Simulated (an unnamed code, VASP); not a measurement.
**Two plane-wave programs on Al3BSb4**

```
Al B Sb
1.0
     5.99263    0.00000    0.00000
     0.00000    5.99263    0.00000
     0.00000    0.00000    5.99263
Al B Sb
3 1 4
Cartesian
  2.9963 0.0000 0.0000
  0.0000 0.0000 2.9963
  0.0000 2.9963 0.0000
  2.9963 2.9963 2.9963
  1.6253 4.3673 1.6253
  1.6253 1.6253 4.3673
  4.3673 4.3673 4.3673
  4.3673 1.6253 1.6253
```

Alike in both runs: functional PBE; k mesh 4 × 4 × 4; occupations gaussian, width 0.1 eV; no spin polarisation.

The unnamed code relaxed the structure, and its values are those at the end. VASP's run is a single point on that final structure, the one shown.

|  | VASP | unnamed code |
| --- | --- | --- |
| version | VASP 6.6.1 | unnamed code |
| potentials or method | VASP PAW PBE potentials, release 64 (Al, B, Sb), cutoff 500 eV | scalar-relativistic, plane waves, PAW |
| valence electrons in the cell | 32 | 72 |

```csv
,VASP,unnamed code,unnamed code less VASP
gap on the k mesh at the Fermi level (eV),none,none,-
pressure (GPa),0.3,0.1,-0.21
```

A gap of «none» marks a metal or a gap that the smearing closes. VASP's potentials hold 32 valence electrons a cell and the unnamed code's 72, so a difference there can come from the potentials and not from the codes.

Spin-orbit coupling is off throughout.

Time and hardware:

- unnamed code: 36 s of wall time on 1 thread of an Intel Xeon Platinum 8488C (Sapphire Rapids), started by `dft run input.yaml --threads 1 --pin off --max-ram 2560MiB --backend cpu --events-out ev --progress --plain --runs-dir out`.

Each run was timed once on a host shared with other jobs, which can slow it. The unnamed code's time covers its whole relaxation, of 6 steps. The unnamed code was a development build. These times show the scale of the cost.
